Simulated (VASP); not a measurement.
Input of a VASP 6.6.1 run:

The input INCAR:

```
SYSTEM = CoSi2
  ALGO = Normal
  EDIFF = 1E-6
  ENCUT = 520
  GGA = PS
  ISIF = 2
  ISMEAR = 0
  LASPH = .TRUE.
  LCHARG = .FALSE.
  LREAL = .FALSE.
  LWAVE = .FALSE.
  NBANDS = 16
  NELM = 80
  PREC = Accurate
  SIGMA = 0.15
```

KPOINTS

```
k-points
0
G
  16 16 16
  0 0 0
```

The input POSCAR:

```
CoSi2
1.0
    0.0000000000      2.7060587340      2.7060587340
    2.6562539720      0.0498047620      2.6562539720
    2.6562539720      2.6562539720      0.0498047620
Co Si
1 2
Direct
    0.0000000000      0.0000000000      0.0000000000
    0.2500000000      0.2500000000      0.2500000000
    0.7500000000      0.7500000000      0.7500000000
```

Potentials or basis: VASP PAW PBE potentials, release 64 (Co, Si).

Run with:

```console
$ cat potpaw_PBE.64/Co/POTCAR potpaw_PBE.64/Si/POTCAR > POTCAR
$ mpirun -np 1 vasp_std > vasp.out
```

(1) Predict the band gap on the k mesh.

(2) Estimate the largest force.

Answers

(1) zero (an odd number of electrons rules out a gap without spin polarisation).

(2) 0.359 eV/Å.

Caveat: the cell differs from its parent crystal (strain +0.0375 x Voigt [0, 0, 0, 1, 0, 0]); the PAW data sets were made with another functional, which shifts forces and pressure a little; the run has no spin polarisation.

The PBEsol single point behind this (3 atoms in its input) needed 3.6 min of wall time on one MPI rank of Intel Xeon Platinum 8488C (Sapphire Rapids). The host was shared with other jobs, which can slow a run.
